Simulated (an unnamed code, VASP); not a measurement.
**One calculation of ZrGa2Se2, two programs**

Contents of INCAR:

```
PREC = Accurate
ENCUT = 500
EDIFF = 1E-6
ISMEAR = 0
SIGMA = 0.2
LREAL = F
LASPH = T
NELM = 120
ALGO = Normal
ISIF = 2
LWAVE = F
LCHARG = F
GGA = PE
NBANDS = 61
GGA_COMPAT = F
```

KPOINTS

```
Automatic mesh
0
Gamma
  4 4 4
```

Contents of POSCAR:

```
ZrGa2Se2
1.0
   -2.4518102075      4.2466598498      0.0000000000
    0.0000000000      0.0000000000      5.5141924330
    7.3554306223      4.2466598498      0.0000000000
Zr Ga Se
2 4 4
Direct
    0.0000000000      0.0000000000      0.0000000000
    0.5000000000      0.0000000000      0.5000000000
    0.5000000000      0.5000000000      0.1666666667
    1.0000000000      0.5000000000      0.6666666667
    1.0000000000      0.5000000000      0.3333333333
    0.5000000000      0.5000000000      0.8333333333
    0.5000000000      0.0000000000      0.1666666667
    1.0000000000      0.0000000000      0.6666666667
    1.0000000000      0.0000000000      0.3333333333
    0.5000000000      0.0000000000      0.8333333333
```

Input for the unnamed code:

```yaml
crystal:
  lattice:
    - [-2.4518102075, 4.2466598498, 0.0]
    - [0.0, 0.0, 5.514192433]
    - [7.3554306223, 4.2466598498, 0.0]
  atoms:
    - { symbol: Zr, position: [0.0, 0.0, 0.0] }
    - { symbol: Zr, position: [0.5, 0.0, 0.5] }
    - { symbol: Ga, position: [0.5, 0.5, 0.1666666667] }
    - { symbol: Ga, position: [1.0, 0.5, 0.6666666667] }
    - { symbol: Ga, position: [1.0, 0.5, 0.3333333333] }
    - { symbol: Ga, position: [0.5, 0.5, 0.8333333333] }
    - { symbol: Se, position: [0.5, 0.0, 0.1666666667] }
    - { symbol: Se, position: [1.0, 0.0, 0.6666666667] }
    - { symbol: Se, position: [1.0, 0.0, 0.3333333333] }
    - { symbol: Se, position: [0.5, 0.0, 0.8333333333] }
basis:
  ecutwfc: 420
kpoints:
  mp_grid: { grid: [4, 4, 4] }
hamiltonian:
  xc: pbe
scf:
  occupations: { method: gaussian, width: 0.2 }
  lower_state_search: "off"
output:
  forces: true
  stress: true
  eigenvalues: true
```

Alike in both runs: task single point; functional PBE; k mesh 4 × 4 × 4; occupations gaussian, width 0.2 eV; no spin polarisation.

|  | VASP | unnamed code |
| --- | --- | --- |
| version | VASP 6.6.1 | unnamed code |
| potentials or method | VASP PAW PBE potentials, release 64 (Zr_sv, Ga_d, Se) | scalar-relativistic, plane waves, PAW |
| plane-wave cutoff (eV) | 500 | 420 |
| valence electrons in the cell | 100 | 140 |

|  | VASP | unnamed code | unnamed code less VASP |
| --- | --- | --- | --- |
| gap on the k mesh at the Fermi level (eV) | none | none | - |
| pressure (GPa) | 0.5 | 0.4 | -0.10 |
| traceless stress, the component that is largest in VASP (GPa) | -0.59 | -0.59 | +0.001 |
| rms of the force components (eV/Å) | 0.023 | 0.023 | -0.0001 |

Atom by atom the forces differ by 0.000 eV/Å (rms over components). A gap of «none» marks a metal or a gap that the smearing closes. With one functional, cell and mesh, what is left measures potentials, basis and numerics. VASP's potentials hold 100 valence electrons a cell and the unnamed code's 140, so a difference there can come from the potentials and not from the codes.

How long it took:

|  | unnamed code | VASP |
| --- | --- | --- |
| wall time | 26 s | not given |
| run on | 1 thread | 1 core |
| processor | Intel Xeon Platinum 8375C (Ice Lake) | virtual AMD Turin |
| launch command | `dft run input.yaml --threads 1 --pin off --max-ram 2560MiB --backend cpu --events-out ev --progress --plain --runs-dir out` | `mpirun -np 1 vasp_std > vasp.out` |

Each time is that of a single run on a shared host, so it is rough. A run may also have computed things that aren't shown. The unnamed code was a development build.
